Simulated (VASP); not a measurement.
A run of VASP 6.6.1 is set up as follows.

INCAR

```
SYSTEM = SiHg
  PREC = Accurate
  ENCUT = 500
  EDIFF = 1E-7
  ISMEAR = 0
  SIGMA = 0.1
  LREAL = .False.
  LASPH = .True.
  NELM = 120
  ALGO = Normal
  ISIF = 3
  LWAVE = .False.
  LCHARG = .False.
  GGA = PE
  IBRION = 2
  NSW = 90
  EDIFFG = -0.04
  GGA_COMPAT = .False.
  NELMIN = 4
```

The input KPOINTS:

```
Automatic mesh
0
Gamma
  6 6 6
  0 0 0
```

The input POSCAR:

```
SiHg
1.0
    2.1840680400      1.2609722700      5.0407175400
   -2.1840680400      1.2609722700      5.0407175400
    0.0000000000     -2.5219445400      5.0407175400
Si Hg
1 1
Direct
    0.0000000000      0.0000000000      0.0000000000
    0.5000000000      0.5000000000      0.5000000000
```

Potentials or basis: VASP PAW PBE potentials, release 64 (Si, Hg).

The run is started by

```sh
$ cat potpaw_PBE.64/Si/POTCAR potpaw_PBE.64/Hg/POTCAR > POTCAR
$ mpirun -np 1 vasp_std > vasp.out
```

Problem. Predict the relaxed volume.

Solution. 20.95 Å³/atom.

Problem. What does it give for the space group after relaxing (to 0.1 Å)?

Solution. R-3m (No. 166).

Stress tensor (GPa, compression positive):
```
-0.06  0.00  0.00
 0.00 -0.06  0.00
 0.00  0.00  0.15
```

Caveat: the volume moved by over 15 % at a fixed basis, so the end points are rough.

The PBE cell relaxation behind this (2 atoms in its input) needed 7.6 min of wall time on one MPI rank of Intel Xeon 8481C. The host was shared with other jobs, which can slow a run.
